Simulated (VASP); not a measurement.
# LiLaCdAs2 (I-4m2) in VASP: single point with PBE

Aim: the single point of LiLaCdAs2 with PBE.

Program: VASP 6.6.1. These are calculated values, not measurements. Logs are shortened: lines on timing, memory, paths and dates and some standing lists are left out, and cuts for length are marked.

### Step 1. The cell of the first run

It takes space group I-4m2 (No. 119, tetragonal). The conventional cell has a = 4.748 Å, b = 4.748 Å, c = 12.590 Å, α = 90.00°, β = 90.00°, γ = 90.00°. Within 4.9 Å of Li (site symmetry -4m2) lie 10 As at 3.65 to 4.86 Å and 4 La at 3.94 Å and 4 Cd at 3.94 Å and 4 Li at 4.75 Å. Within 4.0 Å of La (site symmetry -4m2) lie 4 As at 2.92 Å and 4 Cd at 3.36 Å and 4 Li at 3.94 Å. Within 4.0 Å of Cd (site symmetry -4m2) lie 4 As at 2.92 Å and 4 La at 3.36 Å and 4 Li at 3.94 Å. Within 3.8 Å of As (site symmetry 2mm) lie 1 As at 2.88 Å and 2 La at 2.92 Å and 2 Cd at 2.92 Å and 4 Li at 3.65 Å.

The cell was generated, and may not be a known phase.

### Step 2. Single point, PBE

INCAR

```
PREC = Accurate
ENCUT = 1000
EDIFF = 1E-6
ISMEAR = 0
SIGMA = 0.2
LREAL = False
LASPH = True
NELM = 300
ALGO = All
ISIF = 2
LWAVE = False
LCHARG = True
GGA = PE
LVHAR = True
NBANDS = 26
GGA_COMPAT = False
LMAXMIX = 6
ISEARCH = 1
KPAR = 4
```

KPOINTS

```
regular mesh
0
Gamma
  5 5 5
```

POSCAR

```
LiLaCdAs2
1.0
   -2.3741064355      2.3741064355      6.2948669630
    2.3741064355     -2.3741064355      6.2948669630
    2.3741064355      2.3741064355     -6.2948669630
Li La Cd As
1 1 1 2
Direct
    0.0000000000      0.0000000000      0.0000000000
    0.7500000000      0.2500000000      0.5000000000
    0.2500000000      0.7500000000      0.5000000000
    0.6143189728      0.6143189728      0.0000000000
    0.3856810272      0.3856810272      0.0000000000
```

Potentials or basis: VASP PAW PBE potentials, release 64 (Li_sv, La, Cd, As).

Launch:

```console
> cat potpaw_PBE.64/Li_sv/POTCAR potpaw_PBE.64/La/POTCAR potpaw_PBE.64/Cd/POTCAR potpaw_PBE.64/As/POTCAR > POTCAR
> mpirun -np 4 vasp_std > vasp.out
```

OUTCAR:

```text
PREC = Accurate
   ENCUT = 1000
   EDIFF = 1E-6
   ISMEAR = 0
   LREAL = False
   LASPH = True
   NELM = 300
   ISIF = 2
   GGA = PE

 ion  position               nearest neighbor table
   1  0.000  0.000  0.000-
   2  0.750  0.250  0.500-   5 2.92   4 2.92   5 2.92   4 2.92   3 3.36   3 3.36   3 3.36   3 3.36

   3  0.250  0.750  0.500-   5 2.92   4 2.92   5 2.92   4 2.92   2 3.36   2 3.36   2 3.36   2 3.36

   4  0.614  0.614  0.000-   5 2.88   2 2.92   3 2.92   2 2.92   3 2.92
   5  0.386  0.386  0.000-   4 2.88   3 2.92   2 2.92   3 2.92   2 2.92

  LATTYP: Found a body centered tetragonal cell.
 ALAT       =     4.7482128710
 C/A-ratio  =     2.6514678823

  Lattice vectors:

 A1 = (  -2.3741064355,   2.3741064355,   6.2948669630)
 A2 = (   2.3741064355,  -2.3741064355,   6.2948669630)
 A3 = (   2.3741064355,   2.3741064355,  -6.2948669630)

Analysis of symmetry for initial positions (statically):
=====================================================================
 Subroutine PRICEL returns:
 Original cell was already a primitive cell.

 Routine SETGRP: Setting up the symmetry group for a
 body centered tetragonal supercell.

 Subroutine GETGRP returns: Found  8 space group operations
 (whereof  8 operations were pure point group operations)
 out of a pool of 16 trial point group operations.

The static configuration has the point symmetry D_2d.

Analysis of symmetry for dynamics (positions and initial velocities):
=====================================================================
 Subroutine PRICEL returns:
 Original cell was already a primitive cell.

 Routine SETGRP: Setting up the symmetry group for a
 body centered tetragonal supercell.

 Subroutine GETGRP returns: Found  8 space group operations
 (whereof  8 operations were pure point group operations)
 out of a pool of 16 trial point group operations.

The dynamic configuration has the point symmetry D_2d.

 Subroutine INISYM returns: Found  8 space group operations
 (whereof  8 operations are pure point group operations),
 and found     1 'primitive' translations

----------------------------------------------------------------------------------------

                                     Primitive cell

  volume of cell :     141.9211

  direct lattice vectors                    reciprocal lattice vectors
    -2.374106435  2.374106435  6.294866963     0.000000000  0.210605554  0.079429796
     2.374106435 -2.374106435  6.294866963     0.210605554  0.000000000  0.079429796
     2.374106435  2.374106435 -6.294866963     0.210605554  0.210605554  0.000000000

  length of vectors
     7.134291332  7.134291332  7.134291332     0.225086187  0.225086187  0.297841230

  position of ions in fractional coordinates (direct lattice)
     0.000000000  0.000000000  0.000000000
     0.750000000  0.250000000  0.500000000
     0.250000000  0.750000000  0.500000000
     0.614318973  0.614318973  0.000000000
     0.385681027  0.385681027  0.000000000

  ion indices of the primitive-cell ions
   primitive index   ion index
                 1           1
                 2           2
                 3           3
                 4           4
                 5           5

----------------------------------------------------------------------------------------

 KPOINTS: regular mesh

Automatic generation of k-mesh.
 Grid dimensions read from file:
 generate k-points for:    5    5    5

 Generating k-lattice:

  Cartesian coordinates                     Fractional coordinates (reciprocal lattice)
     0.000000000  0.042121111  0.015885959     0.200000000 -0.000000000  0.000000000
     0.042121111  0.000000000  0.015885959    -0.000000000  0.200000000  0.000000000
     0.042121111  0.042121111  0.000000000     0.000000000  0.000000000  0.200000000

  Length of vectors
     0.045017237  0.045017237  0.059568246

  Shift w.r.t. Gamma in fractional coordinates (k-lattice)
     0.000000000  0.000000000  0.000000000

 Subroutine IBZKPT returns following result:
 ===========================================

 Found     18 irreducible k-points:

 Following reciprocal coordinates:
            Coordinates               Weight
  0.000000  0.000000  0.000000      1.000000
  0.200000  0.000000 -0.000000      8.000000
  0.400000  0.000000 -0.000000      8.000000
  0.200000  0.200000 -0.000000      8.000000
  0.400000  0.200000 -0.000000     16.000000
 -0.400000  0.200000  0.000000     16.000000
[... 10 lines left out ...]
 -0.400000  0.400000  0.400000      4.000000
 -0.400000 -0.400000  0.400000      2.000000
   k-points           NKPTS =     18   k-points in BZ     NKDIM =     18   number of bands    NBANDS=     26
   number of dos      NEDOS =    301   number of ions     NIONS =      5
   total plane-waves  NPLWV = 512000
   dimension x,y,z NGX =    80 NGY =   80 NGZ =   80
   dimension x,y,z NGXF=   160 NGYF=  160 NGZF=  160
   ions per type =               1   1   1   2
   NGX,Y,Z   is equivalent  to a cutoff of  18.64, 18.64, 18.64 a.u.
   NGXF,Y,Z  is equivalent  to a cutoff of  37.28, 37.28, 37.28 a.u.
 SYSTEM =  unknown system
   PREC   = accura    normal or accurate (medium, high low for compatibility)
   ISTART =      0    job   : 0-new  1-cont  2-samecut
   ICHARG =      2    charge: 1-file 2-atom 10-const
   ISPIN  =      1    spin polarized calculation?
   LNONCOLLINEAR =      F non collinear calculations
   LSORBIT =      F    spin-orbit coupling
   LASPH  =      T    aspherical Exc in radial PAW
   ENCUT  = 1000.0 eV  73.50 Ry    8.57 a.u.  18.40 18.40 18.40*2*pi/ulx,y,z
   NELM   =    300;   NELMIN=  2; NELMDL= -5     # of ELM steps
   EDIFF  = 0.1E-05   stopping-criterion for ELM
   LREAL  =      F    real-space projection
   EDIFFG = 0.1E-04   stopping-criterion for IOM
   NSW    =      0    number of steps for IOM
   IBRION =     -1    ionic relax: 0-MD 1-quasi-New 2-CG
   NFREE  =      0    steps in history (QN), initial steepest desc. (CG)
   ISIF   =      2    stress and relaxation
   ISYM   =      2    0-nonsym 1-usesym 2-fastsym
   POTIM  = 0.5000    time-step for ionic-motion
   TEBEG  =    0.0;   TEEND  =   0.0 temperature during run
   PSTRESS=    0.0 pullay stress
   NELECT =      36.0000    total number of electrons
   NUPDOWN=      -1.0000    fix difference up-down
   EMIN   =  10.00;   EMAX   =-10.00  energy-range for DOS
   EFERMI =   0.00;   METHOD = LEGACY
   ISMEAR =     0;   SIGMA  =   0.20  broadening in eV -4-tet -1-fermi 0-gaus
   EFERMI_NEDOS =   21; number of points for ismear=-14 and -15
   IALGO  =     58    algorithm
   IMIX   =      4    mixing-type and parameters
     AMIX     =   0.40;   BMIX     =  1.00
     AMIX_MAG =   1.60;   BMIX_MAG =  1.00
  volume/ion in A,a.u.               =      28.38       191.55
  Fermi-wavevector in a.u.,A,eV,Ry     =   1.036319  1.958358 14.612066  1.073957
  Thomas-Fermi vector in A             =   2.170704
   LORBIT       =      0    0 simple, 1 ext, 2 COOP (PROOUT), +10 PAW based schemes
   GGA     = PE    functional components
   LHFCALC =     F    Hartree Fock is set to
   AEXX    =    0.0000 exact exchange contribution
   IVDW    =     0    specifies the selected vdW correction
   LEPSILON=     F    determine dielectric tensor
   LRPA    =     F    only Hartree local field effects (RPA)
 non-spin polarized calculation
 Gauss-broadening in eV      SIGMA  =   0.20
  energy-cutoff  :     1000.00
  volume of cell :      141.92
 maximum number of plane-waves:     10225
 NGX is ok and might be reduce to    80

 number of electron      36.0000000 magnetization

 Free energy of the ion-electron system (eV)
  ---------------------------------------------------
  ext. energy  EPLUGINS =         0.00000000
  ---------------------------------------------------
  free energy    TOTEN  =       -19.20300608 eV

  energy without entropy =      -19.19054679  energy(sigma->0) =      -19.19677643

 E-fermi :   3.5806     XC(G=0):  -8.7034

 val. band max:        3.4758896512   @ k =  -0.4000   0.4000   0.0000
 cond. band min:       3.6633990612   @ k =  -0.2000  -0.2000   0.2000
 fundamental gap:      0.1875094100
 Fermi energy:         3.5806180631

 k-point     1 :       0.0000    0.0000    0.0000
  band No.  band energies     occupation
      1     -44.7484      2.00000
      2     -28.8464      2.00000
      3     -12.7621      2.00000
      4     -12.6729      2.00000
      5     -12.6729      2.00000
      6      -7.3656      2.00000
[... 18 lines left out ...]
     25       6.0926      0.00000
     26       6.0966      0.00000

 k-point     2 :       0.2000    0.0000   -0.0000
  band No.  band energies     occupation
      1     -44.7484      2.00000
      2     -28.8444      2.00000
      3     -12.7877      2.00000
      4     -12.7201      2.00000
      5     -12.6751      2.00000
      6      -7.2368      2.00000
[... 18 lines left out ...]
     25       6.0064      0.00000
     26       6.1671      0.00000

 k-point     3 :       0.4000    0.0000   -0.0000
  band No.  band energies     occupation
      1     -44.7484      2.00000
      2     -28.8411      2.00000
      3     -12.8980      2.00000
      4     -12.7206      2.00000
      5     -12.6787      2.00000
      6      -7.0342      2.00000
[... 18 lines left out ...]
     25       6.0085      0.00000
     26       6.0775      0.00000

 k-point     4 :       0.2000    0.2000   -0.0000
  band No.  band energies     occupation
      1     -44.7484      2.00000
      2     -28.8425      2.00000
      3     -12.7885      2.00000
      4     -12.7677      2.00000
      5     -12.6901      2.00000
      6      -7.1026      2.00000
[... 18 lines left out ...]
     25       5.9685      0.00000
     26       6.0804      0.00000

 k-point     5 :       0.4000    0.2000   -0.0000
  band No.  band energies     occupation
      1     -44.7484      2.00000
      2     -28.8394      2.00000
      3     -12.8861      2.00000
      4     -12.7698      2.00000
      5     -12.6841      2.00000
      6      -6.9598      2.00000
[... 18 lines left out ...]
     25       5.9569      0.00000
     26       6.0577      0.00000

 k-point     6 :      -0.4000    0.2000    0.0000
  band No.  band energies     occupation
      1     -44.7484      2.00000
      2     -28.8394      2.00000
      3     -12.8856      2.00000
      4     -12.7691      2.00000
      5     -12.6834      2.00000
      6      -7.0057      2.00000
[... 253 lines left out ...]
 k-point    15 :      -0.2000   -0.4000    0.2000
  band No.  band energies     occupation
      1     -44.7484      2.00000
      2     -28.8444      2.00000
      3     -12.7924      2.00000
      4     -12.7217      2.00000
      5     -12.6753      2.00000
      6      -7.0902      2.00000
[... 18 lines left out ...]
     25       6.0139      0.00000
     26       6.0629      0.00000

 k-point    16 :      -0.2000   -0.2000    0.2000
  band No.  band energies     occupation
      1     -44.7484      2.00000
      2     -28.8464      2.00000
      3     -12.7668      2.00000
      4     -12.6731      2.00000
      5     -12.6731      2.00000
      6      -7.2664      2.00000
[... 18 lines left out ...]
     25       6.0897      0.00000
     26       6.1017      0.00000

 k-point    17 :      -0.4000    0.4000    0.4000
  band No.  band energies     occupation
      1     -44.7484      2.00000
      2     -28.8443      2.00000
      3     -12.7954      2.00000
      4     -12.7225      2.00000
      5     -12.6754      2.00000
      6      -6.9692      2.00000
[... 18 lines left out ...]
     25       6.0227      0.00000
     26       6.0732      0.00000

 k-point    18 :      -0.4000   -0.4000    0.4000
  band No.  band energies     occupation
      1     -44.7484      2.00000
      2     -28.8464      2.00000
      3     -12.7745      2.00000
      4     -12.6733      2.00000
      5     -12.6733      2.00000
      6      -7.0482      2.00000
[... 18 lines left out ...]
     25       6.0861      0.00000
     26       6.0863      0.00000

------------------------ aborting loop because EDIFF is reached ----------------------------------------

  FORCE on cell =-STRESS in cart. coord.  units (eV):
  Direction    XX          YY          ZZ          XY          YZ          ZX
  --------------------------------------------------------------------------------------
  -------------------------------------------------------------------------------------
  Total       -0.0265376     -0.0265376      0.5913275      0.0000000     -0.0000000      0.0000000
  in kB       -0.2995885     -0.2995885      6.6756219      0.0000000     -0.0000000      0.0000000
  external PRESSURE =       2.0254816 kB  Pullay stress =       0.0000000 kB

 VOLUME and BASIS-vectors are now :
 -----------------------------------------------------------------------------
  energy-cutoff  :     1000.00
  volume of cell :      141.92
      direct lattice vectors                 reciprocal lattice vectors
    -2.374106435  2.374106435  6.294866963     0.000000000  0.210605554  0.079429796
     2.374106435 -2.374106435  6.294866963     0.210605554  0.000000000  0.079429796
     2.374106435  2.374106435 -6.294866963     0.210605554  0.210605554  0.000000000

 POSITION                                       TOTAL-FORCE (eV/Angst)
 -----------------------------------------------------------------------------------
      0.00000      0.00000      0.00000         0.000000      0.000000      0.000000
      0.00000      2.37411      3.14743         0.000000      0.000000      0.000000
      2.37411      0.00000      3.14743         0.000000      0.000000      0.000000
      0.00000      0.00000      7.73411         0.000000      0.000000      0.065301
      0.00000      0.00000      4.85562        -0.000000     -0.000000     -0.065301
 -----------------------------------------------------------------------------------
    total drift:                               -0.000000      0.000000      0.000000

  FREE ENERGIE OF THE ION-ELECTRON SYSTEM (eV)
  ---------------------------------------------------
  free  energy   TOTEN  =       -19.2030060813 eV

  energy  without entropy=      -19.1905441833  energy(sigma->0) =      -19.19677513
```

It took 6.3 min on 4 MPI ranks of Intel Xeon Platinum 8488C (Sapphire Rapids), shared host; peak memory 1.3 GiB.

What came out:

```yaml
Free_energy: -19.2030 eV
Pressure: 0.2 GPa
Largest_force: 0.065 eV/Å
Band_gap_on_the_k_mesh: zero (bands 18 and 19 overlap by 0.50 eV)
```

Forces in eV/Å, atoms in the order of the input:
```
Li   0.000  0.000  0.000
La   0.000  0.000  0.000
Cd   0.000  0.000  0.000
As   0.000  0.000  0.065
As   0.000  0.000 -0.065
```

Caveat: spin-orbit coupling is left out, which moves the levels of the heavy elements.

The gap in the log of VASP goes by the Fermi energy; the results here count the filled bands.